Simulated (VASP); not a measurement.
**Pt: single point with PBEsol**

Pt:

```
Pt
1.0
    -1.53471    1.53471    1.58422
     1.53471   -1.53471    1.58422
     1.63373    1.63373   -1.58422
Pt
1
Direct
  0.00000 0.00000 0.00000
```

This cell differs from its parent crystal: strain +0.0625 x Voigt [0, 0, 0, 0, 0, 1].

| Item | Value |
| --- | --- |
| Program | VASP 6.6.1 |
| Task | single point |
| Functional | PBEsol |
| Potentials or basis | VASP PAW PBE potentials, release 64 (Pt) |
| Cutoff | 520 eV |
| k mesh | 22 × 22 × 22 |
| Occupations | gaussian, width 0.15 eV |
| Spin | no spin polarisation |

```
Pressure               : -10.0 GPa
Band gap on the k mesh : zero (bands 5 and 6 overlap by 2.40 eV)
```

Stress tensor (GPa, compression positive):
```
-10.20  -8.82   0.00
 -8.82 -10.20   0.00
  0.00   0.00  -9.61
```

Levels at points of the mesh, in eV from the Fermi level:
| k point | band 3 | band 4 | band 5 | band 6 | band 7 | band 8 |
| --- | --- | --- | --- | --- | --- | --- |
| (0.00, 0.00, 0.00) | -3.50 | -2.99 | -0.93 | -0.87 | 16.52 | 17.13 |
| (0.50, 0.00, 0.00) | -1.11 | -0.63 | 0.25 | 1.03 | 6.29 | 13.05 |
| (0.50, 0.50, 0.00) | -1.32 | -0.94 | 0.70 | 1.34 | 7.03 | 12.88 |
| (0.00, 0.00, 0.50) | -0.88 | -0.34 | -0.17 | 0.84 | 5.49 | 13.66 |
| (0.50, 0.50, 0.50) | 0.14 | 0.52 | 0.96 | 7.61 | 7.63 | 7.68 |

It took 2.5 min on 1 thread of AMD EPYC 9R45 96-Core Processor (Zen 5) (shared host), peak memory 0.33 GiB.

Caveat: the cell differs from its parent crystal (strain +0.0625 x Voigt [0, 0, 0, 0, 0, 1]); the cell stands under tension; the PAW data sets were made with another functional, which shifts forces and pressure a little; spin-orbit coupling is left out, which moves the levels of the heavy elements.
